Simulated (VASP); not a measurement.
Wanted: the native input for a VASP 6.6.1 run.

```
Task                   : single point
Functional             : PBE
Potentials or basis    : VASP PAW PBE potentials, release 64 (Cd, Ge_d, As)
Cutoff                 : 410 eV
k mesh                 : 4 × 4 × 4
Occupations            : fermi-dirac, width 0.069 eV
Spin                   : no spin polarisation
Dipole correction      : no
Further INCAR settings : ALGO = Normal; EDIFF = 1e-06; NBANDS = 26
```

The structure of CdGeAs2 lies in POSCAR:

```
CdGeAs2
1.0
    2.0931546039      1.2084833740      6.8506798511
   -2.0931546039      1.2084833740      6.8506798511
    0.0000000000     -2.4169667480      6.8506798511
Cd Ge As
1 1 2
Direct
    1.0264410099      0.0043812939     -0.0147008164
    0.4971585988      0.4898887106      0.4891752291
    0.3848890280      0.3522956400      0.3969497783
    0.8655555336      0.8667178939      0.8823727667
```

One way to write it, as run:

INCAR

```
SYSTEM = CdGeAs2
ALGO = Normal
EDIFF = 1E-6
ENCUT = 410
GGA = PE
GGA_COMPAT = .False.
ISIF = 2
ISMEAR = -1
LASPH = .True.
LCHARG = .False.
LREAL = .False.
LWAVE = .False.
NBANDS = 26
NELM = 120
PREC = Accurate
SIGMA = 0.069
```

KPOINTS

```
k-points
0
Gamma
  4 4 4
  0 0 0
```

Potentials or basis: VASP PAW PBE potentials, release 64 (Cd, Ge_d, As).

Command:

```sh
$ cat potpaw_PBE.64/Cd/POTCAR potpaw_PBE.64/Ge_d/POTCAR potpaw_PBE.64/As/POTCAR > POTCAR
$ mpirun -np 1 vasp_std > vasp.out
```

Results of the run:

```
Pressure               : 2.8 GPa
Largest force          : 1.430 eV/Å
Band gap on the k mesh : zero (bands 18 and 19 overlap by 0.55 eV)
```

Caveat: the k points lie up to 0.44 Å⁻¹ apart, too coarse for converged energies and pressures of a metal; the atoms stand as in a frame of molecular dynamics; forces of over 1 eV/Å act on the atoms, so gaps and moduli don't describe the material at rest.

Run time: 2.7 min on 1 thread of Intel Xeon 8481C, with other jobs on the host, peak memory 0.35 GiB.
